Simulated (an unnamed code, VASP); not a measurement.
**LiF in VASP and in the unnamed code**

```
Li F
1.0
     0.00000    1.97213    2.01109
     1.97213    0.00000    2.01109
     1.97213    1.97213    0.00000
Li F
1 1
Cartesian
  0.0000 0.0000 0.0000
  1.9721 1.9721 2.0111
```

Change from the starting cell: epitaxial_xy strain -1.1%.

Alike in both runs: task single point; functional HSE06; k mesh 8 × 8 × 8; no spin polarisation.

|  | VASP | unnamed code |
| --- | --- | --- |
| version | VASP 6.6.1 | unnamed code |
| potentials or method | VASP PAW PBE potentials, release 64 (Li_sv, F) | plane waves, PAW |
| plane-wave cutoff (eV) | 520 | 420 |
| occupations | gaussian, width 0.01 eV | fixed |
| valence electrons in the cell | 10 | 10 |

VASP gave:

```
gap on the k mesh at the Fermi level (eV) : 11.78
```

Task: What did the unnamed code give for the same quantities?

Result: gap on the k mesh at the Fermi level (eV): 11.79.

The unnamed code's warnings: stress exchange threshold loose, stress scf threshold loose.

Noted on VASP's run: the cutoff is under 1.25 times that of the potentials, so the pressure is a little rough.

Run times:

|  | VASP | unnamed code |
| --- | --- | --- |
| wall time | not given | 13 s |
| run on | 1 core | 4 threads |
| processor | AMD EPYC 7R43 (Zen 3) | Intel Xeon Platinum 8488C (Sapphire Rapids) |
| launch command | `mpirun -np 1 vasp_std > vasp.out` | `dft run input.yaml --threads 4 --pin off --max-ram 5529MiB --backend cpu --events-out ev --progress --plain --runs-dir out` |

Each run was timed once on a host shared with other jobs, which can slow it. A run may also have computed things that aren't shown. The unnamed code was a development build.
